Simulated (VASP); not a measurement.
# TiN (Fm-3m) in VASP: single point with PBE

Aim: the single point of TiN with PBE.

Everything below comes from runs of VASP 6.6.1. Logs are shortened: lines on timing, memory, paths and dates and some standing lists are left out, and cuts for length are marked.

**1. The cell of the first run**

It takes space group Fm-3m (No. 225, cubic). The conventional cell has a = 4.247 Å, b = 4.247 Å, c = 4.247 Å, α = 90.00°, β = 90.00°, γ = 90.00°. Ti (site symmetry m-3m) has 6 N at 2.12 Å within 2.8 Å. N (site symmetry m-3m) has 6 Ti at 2.12 Å within 2.8 Å.

**2. Single point, PBE**

INCAR

```
  PREC = Accurate
  ENCUT = 600
  EDIFF = 1E-6
  ISMEAR = 0
  SIGMA = 0.1
  LREAL = False
  LASPH = True
  NELM = 120
  ALGO = Normal
  ISIF = 2
  LWAVE = False
  LCHARG = True
  GGA = PE
  LELF = True
  LVHAR = True
  NBANDS = 16
  GGA_COMPAT = False
```

KPOINTS

```
regular mesh
0
Gamma
  18 18 18
```

POSCAR

```
TiN
1.0
    0.0000000000      2.1233522790      2.1233522790
    2.1233522790      0.0000000000      2.1233522790
    2.1233522790      2.1233522790      0.0000000000
Ti N
1 1
Direct
    0.0000000000      0.0000000000      0.0000000000
    0.5000000000      0.5000000000      0.5000000000
```

Potentials or basis: VASP PAW PBE potentials, release 64 (Ti_sv, N).

Started as:

```
> cat potpaw_PBE.64/Ti_sv/POTCAR potpaw_PBE.64/N/POTCAR > POTCAR
> mpirun -np 1 vasp_std > vasp.out
```

OUTCAR:

```text
PREC = Accurate
   ENCUT = 600
   EDIFF = 1E-6
   ISMEAR = 0
   LREAL = False
   LASPH = True
   NELM = 120
   ISIF = 2
   GGA = PE

 ion  position               nearest neighbor table
   1  0.000  0.000  0.000-   2 2.12   2 2.12   2 2.12   2 2.12   2 2.12   2 2.12
   2  0.500  0.500  0.500-   1 2.12   1 2.12   1 2.12   1 2.12   1 2.12   1 2.12

  LATTYP: Found a face centered cubic cell.
 ALAT       =     4.2467045580

  Lattice vectors:

 A1 = (   0.0000000000,   2.1233522790,   2.1233522790)
 A2 = (   2.1233522790,   0.0000000000,   2.1233522790)
 A3 = (   2.1233522790,   2.1233522790,   0.0000000000)

Analysis of symmetry for initial positions (statically):
=====================================================================
 Subroutine PRICEL returns:
 Original cell was already a primitive cell.

 Routine SETGRP: Setting up the symmetry group for a
 face centered cubic supercell.

 Subroutine GETGRP returns: Found 48 space group operations
 (whereof 48 operations were pure point group operations)
 out of a pool of 48 trial point group operations.

The static configuration has the point symmetry O_h .

Analysis of symmetry for dynamics (positions and initial velocities):
=====================================================================
 Subroutine PRICEL returns:
 Original cell was already a primitive cell.

 Routine SETGRP: Setting up the symmetry group for a
 face centered cubic supercell.

 Subroutine GETGRP returns: Found 48 space group operations
 (whereof 48 operations were pure point group operations)
 out of a pool of 48 trial point group operations.

The dynamic configuration has the point symmetry O_h .

 Subroutine INISYM returns: Found 48 space group operations
 (whereof 48 operations are pure point group operations),
 and found     1 'primitive' translations

----------------------------------------------------------------------------------------

                                     Primitive cell

  volume of cell :      19.1468

  direct lattice vectors                    reciprocal lattice vectors
     0.000000000  2.123352279  2.123352279    -0.235476706  0.235476706  0.235476706
     2.123352279  0.000000000  2.123352279     0.235476706 -0.235476706  0.235476706
     2.123352279  2.123352279  0.000000000     0.235476706  0.235476706 -0.235476706

  length of vectors
     3.002873591  3.002873591  3.002873591     0.407857619  0.407857619  0.407857619

  position of ions in fractional coordinates (direct lattice)
     0.000000000  0.000000000  0.000000000
     0.500000000  0.500000000  0.500000000

  ion indices of the primitive-cell ions
   primitive index   ion index
                 1           1
                 2           2

----------------------------------------------------------------------------------------

 KPOINTS: regular mesh

Automatic generation of k-mesh.
 Grid dimensions read from file:
 generate k-points for:   18   18   18

 Generating k-lattice:

  Cartesian coordinates                     Fractional coordinates (reciprocal lattice)
    -0.013082039  0.013082039  0.013082039     0.055555556  0.000000000  0.000000000
     0.013082039 -0.013082039  0.013082039     0.000000000  0.055555556  0.000000000
     0.013082039  0.013082039 -0.013082039     0.000000000  0.000000000  0.055555556

  Length of vectors
     0.022658757  0.022658757  0.022658757

  Shift w.r.t. Gamma in fractional coordinates (k-lattice)
     0.000000000  0.000000000  0.000000000

 Subroutine IBZKPT returns following result:
 ===========================================

 Found    195 irreducible k-points:

 Following reciprocal coordinates:
            Coordinates               Weight
  0.000000  0.000000  0.000000      1.000000
  0.055556  0.000000  0.000000      8.000000
  0.111111  0.000000  0.000000      8.000000
  0.166667  0.000000  0.000000      8.000000
  0.222222  0.000000  0.000000      8.000000
  0.277778  0.000000  0.000000      8.000000
[... 16 lines left out ...]
 -0.277778  0.055556  0.000000     24.000000
 -0.222222  0.055556  0.000000     24.000000
 [... further k-points ...]
   k-points           NKPTS =    195   k-points in BZ     NKDIM =    195   number of bands    NBANDS=     16
   number of dos      NEDOS =    301   number of ions     NIONS =      2
   total plane-waves  NPLWV =  13824
   dimension x,y,z NGX =    24 NGY =   24 NGZ =   24
   dimension x,y,z NGXF=    48 NGYF=   48 NGZF=   48
   ions per type =               1   1
   NGX,Y,Z   is equivalent  to a cutoff of  13.29, 13.29, 13.29 a.u.
   NGXF,Y,Z  is equivalent  to a cutoff of  26.57, 26.57, 26.57 a.u.
 SYSTEM =  unknown system
   PREC   = accura    normal or accurate (medium, high low for compatibility)
   ISTART =      0    job   : 0-new  1-cont  2-samecut
   ICHARG =      2    charge: 1-file 2-atom 10-const
   ISPIN  =      1    spin polarized calculation?
   LNONCOLLINEAR =      F non collinear calculations
   LSORBIT =      F    spin-orbit coupling
   LASPH  =      T    aspherical Exc in radial PAW
   ENCUT  =  600.0 eV  44.10 Ry    6.64 a.u.   6.00  6.00  6.00*2*pi/ulx,y,z
   NELM   =    120;   NELMIN=  2; NELMDL= -5     # of ELM steps
   EDIFF  = 0.1E-05   stopping-criterion for ELM
   LREAL  =      F    real-space projection
   EDIFFG = 0.1E-04   stopping-criterion for IOM
   NSW    =      0    number of steps for IOM
   IBRION =     -1    ionic relax: 0-MD 1-quasi-New 2-CG
   NFREE  =      0    steps in history (QN), initial steepest desc. (CG)
   ISIF   =      2    stress and relaxation
   ISYM   =      2    0-nonsym 1-usesym 2-fastsym
   POTIM  = 0.5000    time-step for ionic-motion
   TEBEG  =    0.0;   TEEND  =   0.0 temperature during run
   PSTRESS=    0.0 pullay stress
   NELECT =      17.0000    total number of electrons
   NUPDOWN=      -1.0000    fix difference up-down
   EMIN   =  10.00;   EMAX   =-10.00  energy-range for DOS
   EFERMI =   0.00;   METHOD = LEGACY
   ISMEAR =     0;   SIGMA  =   0.10  broadening in eV -4-tet -1-fermi 0-gaus
   EFERMI_NEDOS =   21; number of points for ismear=-14 and -15
   IALGO  =     38    algorithm
   IMIX   =      4    mixing-type and parameters
     AMIX     =   0.40;   BMIX     =  1.00
     AMIX_MAG =   1.60;   BMIX_MAG =  1.00
  volume/ion in A,a.u.               =       9.57        64.60
  Fermi-wavevector in a.u.,A,eV,Ry     =   1.573472  2.973431 33.685507  2.475815
  Thomas-Fermi vector in A             =   2.674751
   LORBIT       =      0    0 simple, 1 ext, 2 COOP (PROOUT), +10 PAW based schemes
   GGA     = PE    functional components
   LHFCALC =     F    Hartree Fock is set to
   AEXX    =    0.0000 exact exchange contribution
   IVDW    =     0    specifies the selected vdW correction
   LEPSILON=     F    determine dielectric tensor
   LRPA    =     F    only Hartree local field effects (RPA)
 non-spin polarized calculation
 Gauss-broadening in eV      SIGMA  =   0.10
  energy-cutoff  :      600.00
  volume of cell :       19.15
 maximum number of plane-waves:       650
   NGX = 11   NGY = 11   NGZ = 11

 number of electron      17.0000002 magnetization

 Free energy of the ion-electron system (eV)
  ---------------------------------------------------
  ext. energy  EPLUGINS =         0.00000000
  ---------------------------------------------------
  free energy    TOTEN  =       -19.63989885 eV

  energy without entropy =      -19.63562235  energy(sigma->0) =      -19.63776060

 E-fermi :  11.4023     XC(G=0): -13.0005

 val. band max:       11.3716078713   @ k =  -0.1667   0.1111   0.0000
 cond. band min:      11.4069216756   @ k =   0.1111   0.0556   0.0000
 fundamental gap:      0.0353138043
 Fermi energy:        11.4023445729

 k-point     1 :       0.0000    0.0000    0.0000
  band No.  band energies     occupation
      1     -46.4746      2.00000
      2     -22.4572      2.00000
      3     -22.4572      2.00000
      4     -22.4572      2.00000
      5      -5.6798      2.00000
      6       9.3613      2.00000
[... 8 lines left out ...]
     15      24.5642      0.00000
     16      31.0957      0.00000

 k-point     2 :       0.0556    0.0000    0.0000
  band No.  band energies     occupation
      1     -46.4718      2.00000
      2     -22.4774      2.00000
      3     -22.4589      2.00000
      4     -22.4589      2.00000
      5      -5.6198      2.00000
      6       8.9982      2.00000
[... 8 lines left out ...]
     15      24.6109      0.00000
     16      31.0119      0.00000

 k-point     3 :       0.1111    0.0000    0.0000
  band No.  band energies     occupation
      1     -46.4636      2.00000
      2     -22.5349      2.00000
      3     -22.4638      2.00000
      4     -22.4638      2.00000
      5      -5.4446      2.00000
      6       8.2177      2.00000
[... 8 lines left out ...]
     15      24.6791      0.00000
     16      30.7388      0.00000

 k-point     4 :       0.1667    0.0000    0.0000
  band No.  band energies     occupation
      1     -46.4510      2.00000
      2     -22.6220      2.00000
      3     -22.4711      2.00000
      4     -22.4711      2.00000
      5      -5.1676      2.00000
      6       7.2921      2.00000
[... 8 lines left out ...]
     15      24.6160      0.00000
     16      30.1911      0.00000
[... 324 lines left out ...]
 k-point    22 :      -0.3333    0.0556    0.0000
  band No.  band energies     occupation
      1     -46.3973      2.00000
      2     -22.9643      2.00000
      3     -22.5222      2.00000
      4     -22.4958      2.00000
      5      -3.8478      2.00000
      6       4.3761      2.00000
[... 8 lines left out ...]
     15      24.3433      0.00000
     16      26.8314      0.00000

 k-point    23 :      -0.2778    0.0556    0.0000
  band No.  band energies     occupation
      1     -46.4119      2.00000
      2     -22.8707      2.00000
      3     -22.5147      2.00000
      4     -22.4854      2.00000
      5      -4.2443      2.00000
      6       5.1083      2.00000
[... 8 lines left out ...]
     15      24.1834      0.00000
     16      27.5969      0.00000

 k-point    24 :      -0.2222    0.0556    0.0000
  band No.  band energies     occupation
      1     -46.4281      2.00000
      2     -22.7652      2.00000
      3     -22.5047      2.00000
      4     -22.4754      2.00000
      5      -4.6481      2.00000
      6       5.9460      2.00000
[... 8 lines left out ...]
     15      24.3129      0.00000
     16      28.4201      0.00000

 [... further k-points ...]
[... 5 lines left out ...]
  --------------------------------------------------------------------------------------
  -------------------------------------------------------------------------------------
  Total        0.0433810      0.0433810      0.0433810     -0.0000000     -0.0000000      0.0000000
  in kB        3.6300604      3.6300604      3.6300604     -0.0000000     -0.0000000      0.0000000
  external PRESSURE =       3.6300604 kB  Pullay stress =       0.0000000 kB

 VOLUME and BASIS-vectors are now :
 -----------------------------------------------------------------------------
  energy-cutoff  :      600.00
  volume of cell :       19.15
      direct lattice vectors                 reciprocal lattice vectors
     0.000000000  2.123352279  2.123352279    -0.235476706  0.235476706  0.235476706
     2.123352279  0.000000000  2.123352279     0.235476706 -0.235476706  0.235476706
     2.123352279  2.123352279  0.000000000     0.235476706  0.235476706 -0.235476706

 POSITION                                       TOTAL-FORCE (eV/Angst)
 -----------------------------------------------------------------------------------
      0.00000      0.00000      0.00000        -0.000000     -0.000000      0.000000
      2.12335      2.12335      2.12335         0.000000      0.000000      0.000000
 -----------------------------------------------------------------------------------
    total drift:                                0.000000     -0.000000     -0.000000

  FREE ENERGIE OF THE ION-ELECTRON SYSTEM (eV)
  ---------------------------------------------------
  free  energy   TOTEN  =       -19.6398988458 eV

  energy  without entropy=      -19.6356223530  energy(sigma->0) =      -19.63776060
```

It took 79 s on 1 thread of Intel Xeon (Emerald Rapids), shared host; peak memory 0.19 GiB.

Results:

```
Free energy            : -19.6399 eV
Pressure               : 0.4 GPa
Band gap on the k mesh : zero (an odd number of electrons rules out a gap without spin polarisation)
```

Levels at points of the mesh, in eV from the Fermi level:
```
           k point  band 6  band 7  band 8  band 9  band 10  band 11  band 12  band 13
(0.00, 0.00, 0.00)   -2.04   -2.04   -2.04   -0.61    -0.61    -0.61     0.57     0.57
(0.50, 0.00, 0.00)   -8.06   -5.46   -5.46    1.67     1.67     2.34     5.70     5.70
(0.50, 0.50, 0.00)   -5.83   -3.23   -3.23   -3.05     1.63     2.37     2.37     3.57
```

Caveat: an odd number of electrons without spin polarisation forces a metal; a magnetic or distorted state may lie lower.

The gap in the log of VASP goes by the Fermi energy; the results here count the filled bands.